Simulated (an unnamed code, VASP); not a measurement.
## One calculation of CaF2, two programs

Contents of INCAR:

```
ALGO = Normal
EDIFF = 1E-6
ENCUT = 600
GGA_COMPAT = F
ISIF = 2
ISMEAR = 0
LASPH = T
LCHARG = T
LELF = T
LREAL = F
LVHAR = T
LWAVE = F
NBANDS = 33
NELM = 120
PREC = Accurate
SIGMA = 0.05
```

KPOINTS

```
k-points
0
Gamma
  8 6 4
```

The input POSCAR:

```
CaF2
1.0
    3.3909897755      0.0000000000      0.0000000000
    0.0000000000      4.0454036265      0.0000000000
    0.0000000000      0.0000000000      5.7751487383
Ca F
2 4
Direct
    0.0000000000      0.1441556537      0.7022026227
    0.0000000000      0.8558443463      0.2022026227
    0.5214517975      0.1015098294      0.9702458377
    0.0000000000      0.6329898255      0.8510091619
    0.0000000000      0.3670101745      0.3510091619
    0.5000000000      0.9085965049      0.4797882154
```

Input for the unnamed code:

```yaml
crystal:
  lattice:
    - [3.3909897755, 0.0, 0.0]
    - [0.0, 4.0454036265, 0.0]
    - [0.0, 0.0, 5.7751487383]
  atoms:
    - { symbol: Ca, position: [0.0, 0.1441556537, 0.7022026227] }
    - { symbol: Ca, position: [0.0, 0.8558443463, 0.2022026227] }
    - { symbol: F, position: [0.5214517975, 0.1015098294, 0.9702458377] }
    - { symbol: F, position: [0.0, 0.6329898255, 0.8510091619] }
    - { symbol: F, position: [0.0, 0.3670101745, 0.3510091619] }
    - { symbol: F, position: [0.5, 0.9085965049, 0.4797882154] }
basis:
  ecutwfc: 420
kpoints:
  mp_grid: { grid: [8, 6, 4] }
hamiltonian:
  xc: lda
scf:
  occupations: { method: gaussian, width: 0.05 }
output:
  forces: true
  stress: true
  eigenvalues: true
```

Alike in both runs: task single point; functional LDA; k mesh 8 × 6 × 4; occupations gaussian, width 0.05 eV; no spin polarisation.

```csv
,VASP,unnamed code
version,VASP 6.6.1,unnamed code
potentials or method,"VASP PAW LDA potentials, release 64 (Ca_sv, F)","scalar-relativistic, plane waves, PAW"
plane-wave cutoff (eV),600,420
valence electrons in the cell,48,48
```

The unnamed code gave:

```
gap on the k mesh at the Fermi level (eV)                     : 6.23
least direct gap on the mesh (eV)                             : 6.61
pressure (GPa)                                                : 0.1
traceless stress, the component that is largest in VASP (GPa) : -0.36
rms of the force components (eV/Å)                            : 0.140
```

Estimate VASP's values.

gap on the k mesh at the Fermi level (eV): 6.21; least direct gap on the mesh (eV): 6.59; pressure (GPa): 0.6; traceless stress, the component that is largest in VASP (GPa): -0.38; rms of the force components (eV/Å): 0.147.

LDA's correlation is that of Perdew and Zunger in VASP and of Perdew and Wang (1992) in the unnamed code. Atom by atom the forces differ by 0.010 eV/Å (rms over components).

How long it took:

|  | unnamed code | VASP |
| --- | --- | --- |
| wall time | 34 s | not given |
| run on | 1 thread | 1 core |
| processor | Intel Xeon at 2.5 GHz (Skylake/Cascade Lake) | virtual AMD Turin |
| launch command | `dft run input.yaml --threads 1 --pin off --max-ram 2560MiB --backend cpu --events-out ev --progress --plain --runs-dir out` | `mpirun -np 1 vasp_std > vasp.out` |

Each time is that of a single run on a shared host, so it is rough. A run may also have computed things that aren't shown. The unnamed code was a development build. These times show the scale of the cost.
